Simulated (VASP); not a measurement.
A run of VASP 6.6.1 is set up as follows.

INCAR

```
SYSTEM = InAs
PREC = Accurate
ENCUT = 500
EDIFF = 1E-6
ISMEAR = 0
SIGMA = 0.01
LREAL = .False.
LASPH = .True.
NELM = 120
ALGO = Normal
ISIF = 2
LWAVE = .False.
LCHARG = .False.
GGA = PE
NBANDS = 16
GGA_COMPAT = .False.
```

Contents of KPOINTS:

```
regular mesh
0
Gamma
  10 10 10
  0 0 0
```

File POSCAR:

```
InAs
1.0
    0.0000000000      3.0774811815      3.1396588729
    3.0774811815      0.0000000000      3.1396588729
    3.0774811815      3.0774811815      0.0000000000
In As
1 1
Direct
    0.0000000000      0.0000000000      0.0000000000
    0.2500000000      0.2500000000      0.2500000000
```

Potentials or basis: VASP PAW PBE potentials, release 64 (In_d, As).

Launch:

```sh
$ cat potpaw_PBE.64/In_d/POTCAR potpaw_PBE.64/As/POTCAR > POTCAR
$ mpirun -np 1 vasp_std > vasp.out
```

Question: Predict the pressure.

Answer: -0.2 GPa.

Question: Estimate the band gap on the k mesh.

Answer: Zero (filled and empty bands touch).

Stress tensor (GPa, compression positive):
```
 0.04  0.00  0.00
 0.00  0.04  0.00
 0.00  0.00 -0.64
```

Caveat: semilocal functionals underestimate gaps, and a narrow one can read as zero; spin-orbit coupling is left out, which moves the levels of the heavy elements.

Timing: the PBE single point behind this (2 atoms in its input) took 44 s (wall time) on one MPI rank of Intel Xeon 8481C. The host was shared with other jobs.
